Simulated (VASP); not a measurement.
# Ge (Imma) in VASP: single point with PBEsol

Aim: the single point of Ge with PBEsol.

Everything below comes from runs of VASP 6.6.1. Logs are shortened: lines on timing, memory, paths and dates and some standing lists are left out, and cuts for length are marked.

**1. The cell of the first run**

Symmetry: Imma, No. 74, orthorhombic system. The conventional cell has a = 5.149 Å, b = 5.149 Å, c = 2.795 Å, α = 90.00°, β = 90.00°, γ = 90.00°. Within 3.6 Å of Ge (site symmetry mm2) lie 10 Ge at 2.61 to 3.52 Å.

**2. Single point, PBEsol (atom 1 (Ge) moved by (+0.000, -0.300) A along x and z)**

The input, INCAR:

```
PREC = Accurate
ENCUT = 520
EDIFF = 1E-7
ISMEAR = 0
SIGMA = 0.15
LREAL = False
LASPH = True
NELM = 80
ALGO = Normal
ISIF = 2
LWAVE = False
LCHARG = False
GGA = PS
NBANDS = 21
```

The input, KPOINTS:

```
Automatic mesh
0
Gamma
  20 20 20
```

The input, POSCAR:

```
Ge
1.0
   -2.5744897190      2.5744897190      1.3974126432
    2.5744897190     -2.5744897190      1.3974126432
    2.5744897190      2.5744897190     -1.3974126432
Ge
2
Direct
    0.1426587642      0.6426587642      0.5000000000
    0.5000000000      0.5000000000      0.0000000000
```

Potentials or basis: VASP PAW PBE potentials, release 64 (Ge_d).

Run with:

```bash
> cat potpaw_PBE.64/Ge_d/POTCAR > POTCAR
> mpirun -np 1 vasp_std > vasp.out
```

OUTCAR:

```text
PREC = Accurate
   ENCUT = 520
   EDIFF = 1E-7
   ISMEAR = 0
   LREAL = False
   LASPH = True
   NELM = 80
   ISIF = 2
   GGA = PS

 ion  position               nearest neighbor table
   1  0.143  0.643  0.500-   2 2.61   2 2.61   2 2.76   2 2.76
   2  0.500  0.500  0.000-   1 2.61   1 2.61   1 2.76   1 2.76

  LATTYP: Found a body centered tetragonal cell.
 ALAT       =     5.1489794380
 C/A-ratio  =     0.5427920853

  Lattice vectors:

 A1 = (  -2.5744897190,   2.5744897190,   1.3974126432)
 A2 = (   2.5744897190,  -2.5744897190,   1.3974126432)
 A3 = (   2.5744897190,   2.5744897190,  -1.3974126432)

Analysis of symmetry for initial positions (statically):
=====================================================================
 Subroutine PRICEL returns:
 Original cell was already a primitive cell.

 Routine SETGRP: Setting up the symmetry group for a
 body centered tetragonal supercell.

 Subroutine GETGRP returns: Found  8 space group operations
 (whereof  4 operations were pure point group operations)
 out of a pool of 16 trial point group operations.

The static configuration has the point symmetry C_2v.
 The point group associated with its full space group is D_2h.

Analysis of symmetry for dynamics (positions and initial velocities):
=====================================================================
 Subroutine PRICEL returns:
 Original cell was already a primitive cell.

 Routine SETGRP: Setting up the symmetry group for a
 body centered tetragonal supercell.

 Subroutine GETGRP returns: Found  8 space group operations
 (whereof  4 operations were pure point group operations)
 out of a pool of 16 trial point group operations.

The dynamic configuration has the point symmetry C_2v.
 The point group associated with its full space group is D_2h.

 Subroutine INISYM returns: Found  8 space group operations
 (whereof  4 operations are pure point group operations),
 and found     1 'primitive' translations

----------------------------------------------------------------------------------------

                                     Primitive cell

  volume of cell :      37.0482

  direct lattice vectors                    reciprocal lattice vectors
    -2.574489719  2.574489719  1.397412643     0.000000000  0.194213244  0.357804119
     2.574489719 -2.574489719  1.397412643     0.194213244  0.000000000  0.357804119
     2.574489719  2.574489719 -1.397412643     0.194213244  0.194213244  0.000000000

  length of vectors
     3.899840602  3.899840602  3.899840602     0.407114937  0.407114937  0.274659004

  position of ions in fractional coordinates (direct lattice)
     0.142658764  0.642658764  0.500000000
     0.500000000  0.500000000  0.000000000

  ion indices of the primitive-cell ions
   primitive index   ion index
                 1           1
                 2           2

----------------------------------------------------------------------------------------

 KPOINTS: Automatic mesh

Automatic generation of k-mesh.
 Grid dimensions read from file:
 generate k-points for:   20   20   20

 Generating k-lattice:

  Cartesian coordinates                     Fractional coordinates (reciprocal lattice)
     0.000000000  0.009710662  0.017890206     0.050000000  0.000000000  0.000000000
     0.009710662  0.000000000  0.017890206     0.000000000  0.050000000  0.000000000
     0.009710662  0.009710662  0.000000000     0.000000000  0.000000000  0.050000000

  Length of vectors
     0.020355747  0.020355747  0.013732950

  Shift w.r.t. Gamma in fractional coordinates (k-lattice)
     0.000000000  0.000000000  0.000000000

 Subroutine IBZKPT returns following result:
 ===========================================

 Found   1166 irreducible k-points:

 Following reciprocal coordinates:
            Coordinates               Weight
  0.000000  0.000000  0.000000      1.000000
  0.050000  0.000000  0.000000      4.000000
  0.050000  0.000000 -0.050000      4.000000
  0.100000  0.000000  0.000000      4.000000
  0.100000  0.000000 -0.100000      4.000000
  0.150000  0.000000 -0.000000      4.000000
[... 16 lines left out ...]
  0.100000  0.050000  0.000000      8.000000
  0.150000  0.000000 -0.100000      8.000000
 [... further k-points ...]
   k-points           NKPTS =   1166   k-points in BZ     NKDIM =   1166   number of bands    NBANDS=     21
   number of dos      NEDOS =    301   number of ions     NIONS =      2
   total plane-waves  NPLWV =  27000
   dimension x,y,z NGX =    30 NGY =   30 NGZ =   30
   dimension x,y,z NGXF=    60 NGYF=   60 NGZF=   60
   ions per type =               2
   NGX,Y,Z   is equivalent  to a cutoff of  12.79, 12.79, 12.79 a.u.
   NGXF,Y,Z  is equivalent  to a cutoff of  25.58, 25.58, 25.58 a.u.
 SYSTEM =  unknown system
   PREC   = accura    normal or accurate (medium, high low for compatibility)
   ISTART =      0    job   : 0-new  1-cont  2-samecut
   ICHARG =      2    charge: 1-file 2-atom 10-const
   ISPIN  =      1    spin polarized calculation?
   LNONCOLLINEAR =      F non collinear calculations
   LSORBIT =      F    spin-orbit coupling
   LASPH  =      T    aspherical Exc in radial PAW
   ENCUT  =  520.0 eV  38.22 Ry    6.18 a.u.   7.25  7.25  7.25*2*pi/ulx,y,z
   NELM   =     80;   NELMIN=  2; NELMDL= -5     # of ELM steps
   EDIFF  = 0.1E-06   stopping-criterion for ELM
   LREAL  =      F    real-space projection
   EDIFFG = 0.1E-05   stopping-criterion for IOM
   NSW    =      0    number of steps for IOM
   IBRION =     -1    ionic relax: 0-MD 1-quasi-New 2-CG
   NFREE  =      0    steps in history (QN), initial steepest desc. (CG)
   ISIF   =      2    stress and relaxation
   ISYM   =      2    0-nonsym 1-usesym 2-fastsym
   POTIM  = 0.5000    time-step for ionic-motion
   TEBEG  =    0.0;   TEEND  =   0.0 temperature during run
   PSTRESS=    0.0 pullay stress
   NELECT =      28.0000    total number of electrons
   NUPDOWN=      -1.0000    fix difference up-down
   EMIN   =  10.00;   EMAX   =-10.00  energy-range for DOS
   EFERMI =   0.00;   METHOD = LEGACY
   ISMEAR =     0;   SIGMA  =   0.15  broadening in eV -4-tet -1-fermi 0-gaus
   EFERMI_NEDOS =   21; number of points for ismear=-14 and -15
   IALGO  =     38    algorithm
   IMIX   =      4    mixing-type and parameters
     AMIX     =   0.40;   BMIX     =  1.00
     AMIX_MAG =   1.60;   BMIX_MAG =  1.00
  volume/ion in A,a.u.               =      18.52       125.01
  Fermi-wavevector in a.u.,A,eV,Ry     =   1.491209  2.817976 30.255333  2.223704
  Thomas-Fermi vector in A             =   2.603893
   LORBIT       =      0    0 simple, 1 ext, 2 COOP (PROOUT), +10 PAW based schemes
   GGA     = PS    functional components
   LHFCALC =     F    Hartree Fock is set to
   AEXX    =    0.0000 exact exchange contribution
   IVDW    =     0    specifies the selected vdW correction
   LEPSILON=     F    determine dielectric tensor
   LRPA    =     F    only Hartree local field effects (RPA)
 non-spin polarized calculation
 Gauss-broadening in eV      SIGMA  =   0.15
  energy-cutoff  :      520.00
  volume of cell :       37.05
 maximum number of plane-waves:      1021
 NGX is ok and might be reduce to    30

 number of electron      28.0000022 magnetization

 Free energy of the ion-electron system (eV)
  ---------------------------------------------------
  ext. energy  EPLUGINS =         0.00000000
  ---------------------------------------------------
  free energy    TOTEN  =        -9.51442063 eV

  energy without entropy =       -9.50510695  energy(sigma->0) =       -9.50976379

 E-fermi :   6.6585     XC(G=0): -11.4705

 val. band max:        6.6571346407   @ k =  -0.3000   0.5000   0.3000
 cond. band min:       6.6586451544   @ k =   0.2000  -0.2000   0.3000
 fundamental gap:      0.0015105137
 Fermi energy:         6.6585403761

 k-point     1 :       0.0000    0.0000    0.0000
  band No.  band energies     occupation
      1     -18.0388      2.00000
      2     -17.9554      2.00000
      3     -17.9436      2.00000
      4     -17.9425      2.00000
      5     -17.8736      2.00000
      6     -17.8530      2.00000
[... 13 lines left out ...]
     20      17.9577      0.00000
     21      19.3119      0.00000

 k-point     2 :       0.0500    0.0000    0.0000
  band No.  band energies     occupation
      1     -18.0365      2.00000
      2     -17.9527      2.00000
      3     -17.9411      2.00000
      4     -17.9392      2.00000
      5     -17.8746      2.00000
      6     -17.8542      2.00000
[... 13 lines left out ...]
     20      18.1616      0.00000
     21      19.5410      0.00000

 k-point     3 :       0.0500    0.0000   -0.0500
  band No.  band energies     occupation
      1     -18.0374      2.00000
      2     -17.9529      2.00000
      3     -17.9413      2.00000
      4     -17.9393      2.00000
      5     -17.8739      2.00000
      6     -17.8548      2.00000
[... 13 lines left out ...]
     20      18.0973      0.00000
     21      19.4333      0.00000

 k-point     4 :       0.1000    0.0000    0.0000
  band No.  band energies     occupation
      1     -18.0298      2.00000
      2     -17.9445      2.00000
      3     -17.9369      2.00000
      4     -17.9270      2.00000
      5     -17.8776      2.00000
      6     -17.8574      2.00000
[... 13 lines left out ...]
     20      18.0333      0.00000
     21      18.7760      0.00000

 k-point     5 :       0.1000    0.0000   -0.1000
  band No.  band energies     occupation
      1     -18.0332      2.00000
      2     -17.9451      2.00000
      3     -17.9379      2.00000
      4     -17.9282      2.00000
      5     -17.8742      2.00000
      6     -17.8602      2.00000
[... 13 lines left out ...]
     20      17.9499      0.00000
     21      18.2016      0.00000
[... 382 lines left out ...]
     20      18.6341      0.00000
     21      18.8942      0.00000

 k-point    22 :       0.0500    0.0500   -0.0000
  band No.  band energies     occupation
      1     -18.0331      2.00000
      2     -17.9447      2.00000
      3     -17.9386      2.00000
      4     -17.9268      2.00000
      5     -17.8769      2.00000
      6     -17.8596      2.00000
[... 13 lines left out ...]
     20      17.9413      0.00000
     21      18.3495      0.00000

 k-point    23 :       0.1000    0.0500    0.0000
  band No.  band energies     occupation
      1     -18.0249      2.00000
      2     -17.9332      2.00000
      3     -17.9313      2.00000
      4     -17.9090      2.00000
      5     -17.8808      2.00000
      6     -17.8654      2.00000
[... 13 lines left out ...]
     20      16.8284      0.00000
     21      17.6633      0.00000

 k-point    24 :       0.1500    0.0000   -0.1000
  band No.  band energies     occupation
      1     -18.0275      2.00000
      2     -17.9341      2.00000
      3     -17.9320      2.00000
      4     -17.9114      2.00000
      5     -17.8767      2.00000
      6     -17.8678      2.00000
[... 13 lines left out ...]
     20      16.8705      0.00000
     21      17.2783      0.00000

 [... further k-points ...]

------------------------ aborting loop because EDIFF is reached ----------------------------------------

  FORCE on cell =-STRESS in cart. coord.  units (eV):
  Direction    XX          YY          ZZ          XY          YZ          ZX
  --------------------------------------------------------------------------------------
  -------------------------------------------------------------------------------------
  Total       -0.8119648      0.5405366     -0.1568839      0.0000000      0.0000000      0.0000000
  in kB      -35.1140399     23.3759190     -6.7845661      0.0000000      0.0000000      0.0000000
  external PRESSURE =      -6.1742290 kB  Pullay stress =       0.0000000 kB

 VOLUME and BASIS-vectors are now :
 -----------------------------------------------------------------------------
  energy-cutoff  :      520.00
  volume of cell :       37.05
      direct lattice vectors                 reciprocal lattice vectors
    -2.574489719  2.574489719  1.397412643     0.000000000  0.194213244  0.357804119
     2.574489719 -2.574489719  1.397412643     0.194213244  0.000000000  0.357804119
     2.574489719  2.574489719 -1.397412643     0.194213244  0.194213244  0.000000000

 POSITION                                       TOTAL-FORCE (eV/Angst)
 -----------------------------------------------------------------------------------
      2.57449      0.00000      0.39871        -0.000000     -0.000000      0.143311
      0.00000      0.00000      1.39741         0.000000      0.000000     -0.143311
 -----------------------------------------------------------------------------------
    total drift:                               -0.000000     -0.000000     -0.000010

  FREE ENERGIE OF THE ION-ELECTRON SYSTEM (eV)
  ---------------------------------------------------
  free  energy   TOTEN  =        -9.5144206346 eV

  energy  without entropy=       -9.5051069472  energy(sigma->0) =       -9.50976379
```

Wall time 5.5 min (1 thread of Intel Xeon 6975P-C (Granite Rapids), shared host); peak memory 0.74 GiB.

What came out:

```yaml
Free_energy: -9.5144 eV
Pressure: -0.6 GPa
Largest_force: 0.143 eV/Å
Band_gap_on_the_k_mesh: zero (bands 14 and 15 overlap by 5.35 eV)
```

Forces on the atoms (eV/Å):
```
Ge   0.000  0.000  0.143
Ge   0.000  0.000 -0.143
```

Levels at points of the mesh, in eV from the Fermi level:
```
           k point  band 12  band 13  band 14  band 15  band 16  band 17
(0.00, 0.00, 0.00)    -4.07    -2.49    -2.20     3.24     7.25     7.94
(0.50, 0.00, 0.00)    -6.87    -2.35    -2.04    -0.71     1.58     3.84
(0.50, 0.00, 0.50)    -5.95    -2.97    -2.00    -1.80     3.16     3.36
(0.50, 0.50, 0.00)   -10.57     0.62     0.62     1.90     1.90     7.49
(0.50, 0.50, 0.50)    -8.81    -5.99    -5.87     5.25     7.43    10.72
```

Caveat: the cell differs from its parent crystal (atom 1 (Ge) moved by (+0.000, -0.300) A along x and z); the stress differs along the axes, from -4 to 2 GPa; the PAW data sets were made with another functional, which shifts forces and pressure a little.
